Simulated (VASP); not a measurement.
AgCl:

```
CELL_PARAMETERS angstrom
3.39559 0.00000 0.00000
0.00000 3.39559 0.00000
0.00000 0.00000 3.39559
ATOMIC_POSITIONS crystal
Ag 0.00000 0.00000 0.00000
Cl 0.50000 0.50000 0.50000
```

```yaml
Program: VASP 6.6.1
Task: relaxation of cell and atoms
Functional: HSE06
Potentials_or_basis: VASP PAW PBE potentials, release 64 (Ag, Cl)
Cutoff: 600 eV
k_mesh: 4 × 4 × 4
Occupations: fermi-dirac, width 0.02 eV
Spin: no spin polarisation
```

At the start: pressure 1.3 GPa; volume 19.58 Å³/atom.

Problem. How do energy, volume and symmetry change on relaxing?

Solution. Over 3 steps the energy falls by 2.2 meV/atom and the volume is 20.10 Å³/atom (+2.7 %); space group Pm-3m (No. 221, to 0.1 Å) before and after.

The path:
```
step  energy change (eV)  largest force (eV/Å)  pressure (GPa)  volume (Å³)
   1              0.0000                0.0000            1.32        39.15
   2             -0.0043                0.0000            0.16        40.07
   3             -0.0043                0.0000            0.01        40.20
```

Final structure:
```
Ag Cl
1.0
     3.42557    0.00000    0.00000
     0.00000    3.42557    0.00000
     0.00000    0.00000    3.42557
Ag Cl
1 1
Cartesian
  0.0000 0.0000 0.0000
  1.7128 1.7128 1.7128
```

Caveat: the k points lie up to 0.46 Å⁻¹ apart in the final cell; the structure was generated, so it needn't be the stable form of AgCl; the PAW data sets were made with another functional, which shifts forces and pressure a little.

Cost: the HSE06 cell relaxation behind this (2 atoms in its input) needed 18 min (wall time) on one MPI rank of Intel Xeon Platinum 8259CL (Skylake/Cascade Lake). Command: `mpirun -np 1 vasp_std > vasp.out`. The host was shared, so the time is rough.
